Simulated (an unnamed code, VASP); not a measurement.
# Two plane-wave programs on MoS2

The input INCAR:

```
SYSTEM = MoS2
ALGO = Normal ; EDIFF = 1E-8
ENCUT = 520 ; ISIF = 2
ISMEAR = -1 ; LASPH = .TRUE.
LCHARG = .FALSE. ; LEFG = .TRUE.
LREAL = .FALSE. ; LWAVE = .FALSE.
NBANDS = 20 ; NELM = 80
PREC = Accurate ; SIGMA = 0.05
```

File KPOINTS:

```
k-points
0
G
  15 15 15
  0 0 0
```

POSCAR

```
MoS2
1.0
    1.6125180425      0.9309877259      6.2434257839
   -1.6125180425      0.9309877259      6.2434257839
    0.0000000000     -1.8619754517      6.2434257839
Mo S
1 2
Direct
    0.0000000000      0.0000000000      0.0000000000
    0.7484000000      0.7484000000      0.7484000000
    0.5849000000      0.5849000000      0.5849000000
```

Input for the unnamed code:

```yaml
crystal:
  lattice:
    - [1.6125180425, 0.9309877259, 6.2434257839]
    - [-1.6125180425, 0.9309877259, 6.2434257839]
    - [0.0, -1.8619754517, 6.2434257839]
  atoms:
    - { symbol: Mo, position: [0.0, 0.0, 0.0] }
    - { symbol: S, position: [0.7484, 0.7484, 0.7484] }
    - { symbol: S, position: [0.5849, 0.5849, 0.5849] }
kpoints:
  mp_grid: { grid: [15, 15, 15] }
scf:
  occupations: { method: fermi_dirac, width: 0.05 }
hamiltonian:
  xc: lda
  pseudopotentials: { kind: paw }
output:
  forces: true
  stress: true
  eigenvalues: true
  efg: { contact_densities: true }
```

Change from the starting cell: volume scaled by 1.06, PAW files.

Alike in both runs: task electric field gradients; functional LDA; k mesh 15 × 15 × 15; occupations fermi-dirac, width 0.05 eV; no spin polarisation.

|  | VASP | unnamed code |
| --- | --- | --- |
| version | VASP 6.6.1 | unnamed code |
| potentials or method | VASP PAW LDA potentials, release 64 (Mo_sv, S) | PAW with the unnamed code's default frozen-core files, scalar-relativistic |
| plane-wave cutoff (eV) | 520 | 420 |
| valence electrons in the cell | 26 | 26 |

The unnamed code gave:

```
pressure (GPa)                                                : -7.0
traceless stress, the component that is largest in VASP (GPa) : 3.98
rms of the force components (eV/Å)                            : 0.082
size of Vzz on the site where it differs most (V/Å²)          : 85.9
```

Task: Estimate VASP's values.

Result: Pressure (GPa): -6.9; traceless stress, the component that is largest in VASP (GPa): 3.95; rms of the force components (eV/Å): 0.074; size of Vzz on the site where it differs most (V/Å²): 89.7.

LDA's correlation is that of Perdew and Zunger in VASP and of Perdew and Wang (1992) in the unnamed code. Atom by atom the forces differ by 0.008 eV/Å (rms over components).

Time and hardware:

- unnamed code: 19 s of wall time on 1 thread of an Intel Xeon Platinum 8488C (Sapphire Rapids), started by `dft run input.yaml --threads 1 --pin off --max-ram 4096MiB --backend cpu --events-out ev --progress --plain --runs-dir out`.

Each run was timed once on a host shared with other jobs, which can slow it. A time includes anything else that the run computed. The unnamed code was a development build. These times show the scale of the cost.
